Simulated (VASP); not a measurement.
GaN, 6 atoms in the cell. The cell holds a slab with vacuum, 6 atoms: a = 3.216 Å, b = 4.548 Å, c = 19.216 Å, α = 90.00°, β = 90.00°, γ = 90.00°. 

```yaml
Program: VASP 6.6.1
Task: single point
Functional: PBE
Potentials_or_basis: VASP PAW PBE potentials, release 64 (Ga_d, N)
Cutoff: 520 eV
k_mesh: 8 × 6 × 1
Occupations: fermi-dirac, width 0.02 eV
Spin: no spin polarisation
Dipole_correction: yes
k_mesh_for_the_DOS: 12 × 9 × 1
Occupations_for_the_DOS: tetrahedron
Further_INCAR_settings: ALGO = Normal; EDIFF = 1e-06; NBANDS = 36
```

Potentials or basis: VASP PAW PBE potentials, release 64 (Ga_d, N).

Command:

```sh
$ cat potpaw_PBE.64/Ga_d/POTCAR potpaw_PBE.64/N/POTCAR > POTCAR
$ cp INCAR.step1 INCAR
$ cp KPOINTS.step1 KPOINTS
$ mpirun -np 1 vasp_std > vasp.out
$ cp INCAR.step2 INCAR
$ cp KPOINTS.step2 KPOINTS
$ mpirun -np 1 vasp_std > vasp.out
```

Hardware: 1 thread of Oxide Virtual Turin-like Processor, on a shared host.

**Question.** How long does it take, and how much memory?

**Answer.** Wall time 9.8 min on 1 thread of Oxide Virtual Turin-like Processor, on a shared host, peak memory 0.45 GiB. Counts: k points 35.
